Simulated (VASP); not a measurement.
A run of VASP 6.6.1:

INCAR

```
SYSTEM = GaSb
  PREC = Accurate
  ENCUT = 500
  EDIFF = 1E-6
  ISMEAR = -1
  SIGMA = 0.05
  LREAL = .FALSE.
  LASPH = .TRUE.
  NELM = 120
  ALGO = Normal
  ISIF = 2
  LWAVE = .FALSE.
  LCHARG = .FALSE.
  GGA = PS
  NBANDS = 16
  GGA_COMPAT = .FALSE.
```

Contents of KPOINTS:

```
Automatic mesh
0
G
  6 6 6
  0 0 0
```

File POSCAR:

```
GaSb
1.0
   -2.7534340000      2.7534340000      1.5907070000
    2.7534340000     -2.7534340000      1.5907070000
    2.7534340000      2.7534340000     -1.5907070000
Ga Sb
1 1
Direct
    0.2500000000      0.7500000000      0.5000000000
    0.0000000000      0.0000000000      0.0000000000
```

Potentials or basis: VASP PAW PBE potentials, release 64 (Ga_d, Sb).

Command:

```sh
$ cat potpaw_PBE.64/Ga_d/POTCAR potpaw_PBE.64/Sb/POTCAR > POTCAR
$ mpirun -np 1 vasp_std > vasp.out
```

Hardware: 1 thread of Intel Xeon 8259CL (shared host).

Question: Estimate the wall time of this run.

Answer: Run time: 28 s on 1 thread of Intel Xeon 8259CL, with other jobs on the host, peak memory 0.18 GiB. Counts: scf iterations 10, k points 30.
